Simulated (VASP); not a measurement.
Here is a VASP 6.6.1 calculation.

The input INCAR:

```
SYSTEM = MnFe2N2
PREC = Accurate
ENCUT = 600
EDIFF = 1E-6
ISMEAR = 0
SIGMA = 0.1
LREAL = .FALSE.
LASPH = .TRUE.
NELM = 60
ALGO = Normal
ISIF = 3
LWAVE = .FALSE.
LCHARG = .FALSE.
GGA = PE
IBRION = 2
NSW = 80
EDIFFG = -0.01
```

The input KPOINTS:

```
Automatic mesh
0
G
  12 12 6
  0 0 0
```

File POSCAR:

```
MnFe2N2
1.0
    2.8941413859      0.0000000000      0.0000000000
   -1.4470706929      2.5063999623      0.0000000000
    0.0000000000      0.0000000000      6.2943681112
Mn Fe N
1 2 2
Direct
    0.0000000000      0.0000000000      0.5000000000
    0.6666666667      0.3333333333      0.1671980000
    0.3333333333      0.6666666667      0.8328020000
    0.6666666667      0.3333333333      0.7068130000
    0.3333333333      0.6666666667      0.2931870000
```

Potentials or basis: VASP PAW PBE potentials, release 64 (Mn_pv, Fe, N).

Launch:

```console
$ cat potpaw_PBE.64/Mn_pv/POTCAR potpaw_PBE.64/Fe/POTCAR potpaw_PBE.64/N/POTCAR > POTCAR
$ mpirun -np 1 vasp_std > vasp.out
```

(1) Predict the band gap on the k mesh.

(2) Predict the relaxed cell.

(3) Predict the space group after relaxing (to 0.1 Å).

Results:

(1) zero (an odd number of electrons rules out a gap without spin polarisation).

(2) a = 2.906 Å, b = 2.906 Å, c = 6.035 Å, α = 90.00°, β = 90.00°, γ = 120.00°.

(3) P-3m1 (No. 164).

Caveat: the run has no spin polarisation.

The PBE cell relaxation behind this (5 atoms in its input) took 20 min of wall time on one MPI rank of AMD EPYC 7R13. The host was shared with other jobs.
